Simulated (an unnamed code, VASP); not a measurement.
# SiO2 in VASP and in the unnamed code

```
Si O
1.0
     3.96340    0.00000    0.00000
     0.00000    3.96340    0.00000
     0.00000    0.00000    2.83145
Si O
2 4
Direct
  0.50000 0.50000 0.50000
  0.00000 0.00000 0.00000
  0.69443 0.69443 0.00000
  0.19443 0.80557 0.50000
  0.30557 0.30557 0.00000
  0.80557 0.19443 0.50000
```

Alike in both runs: task single point; functional LDA; k mesh 6 × 6 × 10; occupations gaussian, width 0.05 eV; no spin polarisation.

|  | VASP | unnamed code |
| --- | --- | --- |
| version | VASP 6.6.1 | unnamed code |
| potentials or method | VASP PAW LDA potentials, release 64 (Si, O_h) | scalar-relativistic, plane waves, PAW |
| plane-wave cutoff (eV) | 1340 | 520 |
| valence electrons in the cell | 32 | 32 |

```tsv
	VASP	unnamed code	unnamed code less VASP
gap on the k mesh at the Fermi level (eV)	5.22	5.25	+0.027
least direct gap on the mesh (eV)	5.22	5.25	+0.027
pressure (GPa)	10.0	9.4	-0.62
traceless stress, the component that is largest in VASP (GPa)	-31.78	-31.88	-0.105
rms of the force components (eV/Å)	0.272	0.276	+0.0037
```

The unnamed code warns that its potentials were made for another functional, while VASP's fit it. LDA's correlation is that of Perdew and Zunger in VASP and of Perdew and Wang (1992) in the unnamed code. Atom by atom the forces differ by 0.004 eV/Å (rms over components).

Cost of the runs:

|  | VASP | unnamed code |
| --- | --- | --- |
| wall time | not given | 4.5 s |
| run on | 1 core | 2 threads |
| processor | Intel Xeon 6975P-C (Granite Rapids) | Arm Neoverse N1 |
| launch command | `mpirun -np 1 vasp_std > vasp.out` | `dft run input.yaml --threads 2 --pin off --max-ram 4096MiB --backend cpu --events-out ev --progress --plain --runs-dir out` |

Each time is that of a single run on a host shared with other jobs, which can slow it. A time includes anything else that the run computed. The unnamed code was a development build.
